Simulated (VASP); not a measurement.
# Ti5Al11 (P4mm) in VASP: single point with r2SCAN

Aim: the single point of Ti5Al11 with r2SCAN.

All numbers are computed with VASP 6.6.1; they aren't measurements. Logs are shortened: lines on timing, memory, paths and dates and some standing lists are left out, and cuts for length are marked.

**1. The cell of the first run**

It takes space group P4mm (No. 99, tetragonal). Conventional cell: a = 4.152 Å, b = 4.152 Å, c = 17.438 Å, α = 90.00°, β = 90.00°, γ = 90.00°. Ti (site symmetry 4mm) has 12 Al at 2.94 to 3.03 Å within 3.9 Å. Ti (site symmetry 4mm) has 12 Al at 2.94 to 3.08 Å within 3.9 Å. Ti (site symmetry 4mm) has 8 Al at 2.91 to 3.08 Å and 4 Ti at 2.95 Å within 3.8 Å. Ti (site symmetry 4mm) has 12 Al at 2.93 to 3.11 Å within 3.9 Å. Within 3.8 Å of Ti (site symmetry 4mm) lie 8 Al at 2.90 to 3.10 Å and 4 Ti at 2.95 Å. Al (site symmetry 2mm) has 6 Ti at 2.91 to 3.10 Å and 6 Al at 2.94 to 3.02 Å within 3.8 Å. Al (site symmetry 2mm) has 4 Ti at 2.93 to 2.97 Å and 8 Al at 2.94 to 3.02 Å within 3.9 Å. Within 3.8 Å of Al (site symmetry 2mm) lie 6 Ti at 2.90 to 3.08 Å and 6 Al at 2.94 to 3.00 Å.

**2. Single point, r2SCAN**

POSCAR

```
Ti5Al11
1.0
    4.1516281206      0.0000000000      0.0000000000
    0.0000000000      4.1516281206      0.0000000000
    0.0000000000      0.0000000000     17.4377020182
Ti Al
5 11
Direct
    0.5000000000      0.5000000000      0.3764198900
    0.0000000000      0.0000000000      0.8795960400
    0.0000000000      0.0000000000      0.1191491900
    0.5000000000      0.5000000000      0.6167920600
    0.5000000000      0.5000000000      0.1337909100
    0.5000000000      0.0000000000      0.0019307800
    0.0000000000      0.5000000000      0.4984478900
    0.5000000000      0.0000000000      0.4984478900
    0.0000000000      0.5000000000      0.0019307800
    0.0000000000      0.5000000000      0.2500087300
    0.5000000000      0.0000000000      0.7493913900
    0.5000000000      0.0000000000      0.2500087300
    0.0000000000      0.5000000000      0.7493913900
    0.0000000000      0.0000000000      0.6245094100
    0.0000000000      0.0000000000      0.3742604900
    0.5000000000      0.5000000000      0.8759254100
```

INCAR.step1

```
PREC     = Accurate       # precision mode
ENCUT    = 520            # plane-wave cutoff, eV
ISMEAR   = 0              # smearing method
SIGMA    = 0.05           # smearing width, eV
LREAL    = Auto         
LASPH    = T              # aspherical terms in the spheres
NELM     = 100            # most SCF steps
NBANDS   = 60             # bands
GGA      = PE             # functional
ALGO     = Normal         # electronic algorithm
EDIFF    = 1E-4           # SCF threshold, eV
LWAVE    = T              # write WAVECAR
LCHARG   = F              # write CHGCAR
```

INCAR.step2

```
PREC     = Accurate       # precision mode
ENCUT    = 520            # plane-wave cutoff, eV
EDIFF    = 1E-6           # SCF threshold, eV
ISMEAR   = 0              # smearing method
SIGMA    = 0.05           # smearing width, eV
LREAL    = Auto         
LASPH    = T              # aspherical terms in the spheres
NELM     = 100            # most SCF steps
ALGO     = Normal         # electronic algorithm
ISIF     = 2              # what is computed and relaxed
LWAVE    = F              # write WAVECAR
LCHARG   = F              # write CHGCAR
METAGGA  = R2SCAN         # meta-GGA
LMIXTAU  = T            
NBANDS   = 60             # bands
ISTART   = 1
```

KPOINTS

```
regular mesh
0
Gamma
  10 10 2
```

Potentials or basis: VASP PAW PBE potentials, release 64 (Ti_sv, Al).

The run is started by

```console
$ cat potpaw_PBE.64/Ti_sv/POTCAR potpaw_PBE.64/Al/POTCAR > POTCAR
$ cp INCAR.step1 INCAR
$ mpirun -np 1 vasp_std > vasp.out
$ cp INCAR.step2 INCAR
$ mpirun -np 1 vasp_std > vasp.out
```

OUTCAR:

```text
PREC = Accurate
   ENCUT = 520
   EDIFF = 1E-6
   ISMEAR = 0
   LREAL = Auto
   LASPH = T
   NELM = 100
   ISIF = 2
   METAGGA = R2SCAN
   ISTART = 1

 ion  position               nearest neighbor table
   1  0.500  0.500  0.376-  15 2.94  15 2.94  15 2.94  15 2.94   8 2.97   7 2.97   7 2.97   8 2.97
                            12 3.03  10 3.03  12 3.03  10 3.03
   2  0.000  0.000  0.880-  16 2.94  16 2.94  16 2.94  16 2.94   9 2.98   6 2.98   6 2.98   9 2.98
                            13 3.08  11 3.08  13 3.08  11 3.08
   3  0.000  0.000  0.119-   6 2.91   9 2.91   9 2.91   6 2.91  10 3.08  10 3.08  12 3.08  12 3.08
[... 13 lines left out ...]
  10  0.000  0.500  0.250-   5 2.90   5 2.90  12 2.94  12 2.94  12 2.94  12 2.94  15 3.00  15 3.00
                             1 3.03   1 3.03   3 3.08   3 3.08
  11  0.500  0.000  0.749-  13 2.94  13 2.94  13 2.94  13 2.94  14 3.01  14 3.01  16 3.03  16 3.03
                             2 3.08   2 3.08   4 3.11   4 3.11
  12  0.500  0.000  0.250-   5 2.90   5 2.90  10 2.94  10 2.94  10 2.94  10 2.94  15 3.00  15 3.00
                             1 3.03   1 3.03   3 3.08   3 3.08
  13  0.000  0.500  0.749-  11 2.94  11 2.94  11 2.94  11 2.94  14 3.01  14 3.01  16 3.03  16 3.03
                             2 3.08   2 3.08   4 3.11   4 3.11
  14  0.000  0.000  0.625-   4 2.94   4 2.94   4 2.94   4 2.94  13 3.01  13 3.01  11 3.01  11 3.01
                             7 3.02   8 3.02   7 3.02   8 3.02
  15  0.000  0.000  0.374-   1 2.94   1 2.94   1 2.94   1 2.94   7 3.00   8 3.00   8 3.00   7 3.00
                            10 3.00  12 3.00  12 3.00  10 3.00
  16  0.500  0.500  0.876-   2 2.94   2 2.94   2 2.94   2 2.94   6 3.02   9 3.02   9 3.02   6 3.02
                            11 3.03  13 3.03  13 3.03  11 3.03

  LATTYP: Found a simple tetragonal cell.
 ALAT       =     4.1516281206
 C/A-ratio  =     4.2002080899

  Lattice vectors:

 A1 = (   4.1516281206,   0.0000000000,   0.0000000000)
 A2 = (   0.0000000000,   4.1516281206,   0.0000000000)
 A3 = (   0.0000000000,   0.0000000000,  17.4377020182)

Analysis of symmetry for initial positions (statically):
=====================================================================
 Subroutine PRICEL returns:
 Original cell was already a primitive cell.

 Routine SETGRP: Setting up the symmetry group for a
 simple tetragonal supercell.

 Subroutine GETGRP returns: Found  8 space group operations
 (whereof  8 operations were pure point group operations)
 out of a pool of 16 trial point group operations.

The static configuration has the point symmetry C_4v.
[... 147 lines left out ...]
   ISIF   =      2    stress and relaxation
   ISYM   =      2    0-nonsym 1-usesym 2-fastsym
   POTIM  = 0.5000    time-step for ionic-motion
   TEBEG  =    0.0;   TEEND  =   0.0 temperature during run
   PSTRESS=    0.0 pullay stress
   NELECT =      93.0000    total number of electrons
   NUPDOWN=      -1.0000    fix difference up-down
   EMIN   =  10.00;   EMAX   =-10.00  energy-range for DOS
   EFERMI =   0.00;   METHOD = LEGACY
   ISMEAR =     0;   SIGMA  =   0.05  broadening in eV -4-tet -1-fermi 0-gaus
   EFERMI_NEDOS =   21; number of points for ismear=-14 and -15
   IALGO  =     38    algorithm
   IMIX   =      4    mixing-type and parameters
     AMIX     =   0.40;   BMIX     =  1.00
     AMIX_MAG =   1.60;   BMIX_MAG =  1.00
  volume/ion in A,a.u.               =      18.78       126.77
  Fermi-wavevector in a.u.,A,eV,Ry     =   1.107288  2.092470 16.681910  1.226086
  Thomas-Fermi vector in A             =   2.243800
   LORBIT       =      0    0 simple, 1 ext, 2 COOP (PROOUT), +10 PAW based schemes
   METAGGA = R2SCAN    functional components
   LHFCALC =     F    Hartree Fock is set to
   AEXX    =    0.0000 exact exchange contribution
   IVDW    =     0    specifies the selected vdW correction
   LEPSILON=     F    determine dielectric tensor
   LRPA    =     F    only Hartree local field effects (RPA)
 non-spin polarized calculation
 Gauss-broadening in eV      SIGMA  =   0.05
  energy-cutoff  :      520.00
  volume of cell :      300.56
 maximum number of plane-waves:      8129
 NGX is ok and might be reduce to    32

 number of electron      92.9999998 magnetization

 Free energy of the ion-electron system (eV)
  ---------------------------------------------------
  ext. energy  EPLUGINS =         0.00000000
  ---------------------------------------------------
  free energy    TOTEN  =      -143.42844801 eV

  energy without entropy =     -143.42361347  energy(sigma->0) =     -143.42603074

 E-fermi :   6.9487     XC(G=0): -10.8902

 val. band max:        6.9407482722   @ k =   0.5000   0.2000   0.0000
 cond. band min:       6.9508132759   @ k =   0.5000   0.0000   0.5000
 fundamental gap:      0.0100650036
 Fermi energy:         6.9486862238

 k-point     1 :       0.0000    0.0000    0.0000
  band No.  band energies     occupation
      1     -52.7563      2.00000
      2     -52.6392      2.00000
      3     -52.5914      2.00000
      4     -52.3568      2.00000
      5     -52.2806      2.00000
      6     -27.9952      2.00000
[... 1453 lines left out ...]
     57       8.6156      0.00000
     58       8.8085      0.00000

 [... further k-points ...]

 [bands above 58 left out]

------------------------ aborting loop because EDIFF is reached ----------------------------------------

  FORCE on cell =-STRESS in cart. coord.  units (eV):
  Direction    XX          YY          ZZ          XY          YZ          ZX
  --------------------------------------------------------------------------------------
  -------------------------------------------------------------------------------------
  Total      -28.0245365    -28.0245365    -27.0635576      0.0000000      0.0000000     -0.0000000
  in kB     -149.3904648   -149.3904648   -144.2677726      0.0000000      0.0000000     -0.0000000
  external PRESSURE =    -147.6829007 kB  Pullay stress =       0.0000000 kB

 VOLUME and BASIS-vectors are now :
 -----------------------------------------------------------------------------
  energy-cutoff  :      520.00
  volume of cell :      300.56
      direct lattice vectors                 reciprocal lattice vectors
     4.151628121  0.000000000  0.000000000     0.240869358  0.000000000  0.000000000
     0.000000000  4.151628121  0.000000000     0.000000000  0.240869358  0.000000000
     0.000000000  0.000000000 17.437702018     0.000000000  0.000000000  0.057347006

 POSITION                                       TOTAL-FORCE (eV/Angst)
 -----------------------------------------------------------------------------------
      2.07581      2.07581      6.56390         0.000000      0.000000      0.058693
      0.00000      0.00000     15.33813         0.000000     -0.000000      0.026098
      0.00000      0.00000      2.07769         0.000000     -0.000000      0.000045
      2.07581      2.07581     10.75544         0.000000     -0.000000     -0.134831
      2.07581      2.07581      2.33301        -0.000000     -0.000000      0.014428
      2.07581      0.00000      0.03367         0.000000     -0.000000      0.160667
[... 8 lines left out ...]
      0.00000      0.00000      6.52624         0.000000     -0.000000      0.015565
      2.07581      2.07581     15.27413         0.000000      0.000000      0.050197
 -----------------------------------------------------------------------------------
    total drift:                                0.000000     -0.000000     -0.036349

  FREE ENERGIE OF THE ION-ELECTRON SYSTEM (eV)
  ---------------------------------------------------
  free  energy   TOTEN  =      -143.4284480139 eV

  energy  without entropy=     -143.4236134744  energy(sigma->0) =     -143.42603074
```

OSZICAR.step1:

```text
N       E                     dE             d eps       ncg     rms          rms(c)
DAV:   1     0.911461120671E+03    0.91146E+03   -0.41304E+04  5096   0.151E+03
DAV:   2     0.331474331107E+02   -0.87831E+03   -0.85377E+03  5052   0.454E+02
DAV:   3    -0.791875670347E+02   -0.11234E+03   -0.10946E+03  7648   0.140E+02
DAV:   4    -0.942299771226E+02   -0.15042E+02   -0.14802E+02  7848   0.418E+01
DAV:   5    -0.953935744872E+02   -0.11636E+01   -0.11599E+01  7232   0.104E+01    0.216E+01
DAV:   6    -0.900853861221E+02    0.53082E+01   -0.15437E+02  7168   0.474E+01    0.196E+01
DAV:   7    -0.878517734729E+02    0.22336E+01   -0.10224E+02  6948   0.361E+01    0.122E+01
DAV:   8    -0.857520430404E+02    0.20997E+01   -0.14482E+01  7060   0.138E+01    0.643E+00
DAV:   9    -0.852401635381E+02    0.51188E+00   -0.58137E+00  7488   0.743E+00    0.463E+00
DAV:  10    -0.849657264331E+02    0.27444E+00   -0.32168E+00  7544   0.684E+00    0.300E+00
DAV:  11    -0.849735803651E+02   -0.78539E-02   -0.16657E+00  7760   0.513E+00    0.313E+00
DAV:  12    -0.848752037525E+02    0.98377E-01   -0.63634E-01  7164   0.328E+00    0.196E+00
DAV:  13    -0.848345292090E+02    0.40675E-01   -0.39361E-01  6936   0.256E+00    0.485E-01
DAV:  14    -0.848352704594E+02   -0.74125E-03   -0.46972E-02  6992   0.111E+00    0.422E-01
DAV:  15    -0.848333804278E+02    0.18900E-02   -0.20084E-02  7304   0.802E-01    0.209E-01
DAV:  16    -0.848330175447E+02    0.36288E-03   -0.53864E-03  7404   0.354E-01    0.945E-02
DAV:  17    -0.848330167392E+02    0.80547E-06   -0.94284E-04  6420   0.138E-01
   1 F= -.84833017E+02 E0= -.84829834E+02  d E =-.636607E-02
```

Wall time 1.7 h (1 thread of Oxide Virtual Turin-like, shared host); peak memory 0.65 GiB.

Results:

| Property | Result |
| --- | --- |
| Free energy | -143.4284 eV |
| Pressure | -14.8 GPa |
| Largest force | 0.176 eV/Å |
| Band gap on the k mesh | zero (an odd number of electrons rules out a gap without spin polarisation) |

Forces in eV/Å, atoms in the order of the input:
```
Ti   0.000  0.000  0.059
Ti   0.000  0.000  0.026
Ti   0.000  0.000  0.000
Ti   0.000  0.000 -0.135
Ti   0.000  0.000  0.014
Al   0.000  0.000  0.161
Al   0.000  0.000  0.021
Al   0.000  0.000  0.021
Al   0.000  0.000  0.161
Al   0.000  0.000 -0.176
Al   0.000  0.000  0.005
Al   0.000  0.000 -0.176
Al   0.000  0.000  0.005
Al   0.000  0.000 -0.051
Al   0.000  0.000  0.016
Al   0.000  0.000  0.050
```

Levels at points of the mesh, in eV from the Fermi level:
| k point | band 42 | band 43 | band 44 | band 45 | band 46 | band 47 | band 48 | band 49 | band 50 | band 51 |
| --- | --- | --- | --- | --- | --- | --- | --- | --- | --- | --- |
| (0.00, 0.00, 0.00) | -0.72 | -0.69 | -0.18 | 0.24 | 0.24 | 0.26 | 0.32 | 0.46 | 0.52 | 0.52 |
| (0.50, 0.00, 0.00) | -0.72 | -0.38 | -0.15 | -0.11 | -0.08 | 0.51 | 0.52 | 0.56 | 0.64 | 0.81 |
| (0.50, 0.50, 0.00) | -1.97 | -1.52 | -1.52 | -1.14 | -1.14 | -1.07 | -0.42 | -0.37 | 0.87 | 0.92 |
| (0.00, 0.00, 0.50) | -0.90 | -0.72 | -0.27 | 0.26 | 0.26 | 0.32 | 0.32 | 0.45 | 0.45 | 0.46 |
| (0.50, 0.00, 0.50) | -0.70 | -0.36 | -0.24 | -0.13 | 0.00 | 0.53 | 0.54 | 0.55 | 0.64 | 0.78 |
| (0.50, 0.50, 0.50) | -1.84 | -1.55 | -1.55 | -1.39 | -1.12 | -1.12 | -0.53 | -0.20 | 0.69 | 1.06 |

Caveat: the cell stands under tension; the PAW data sets were made with another functional, which shifts forces and pressure a little.
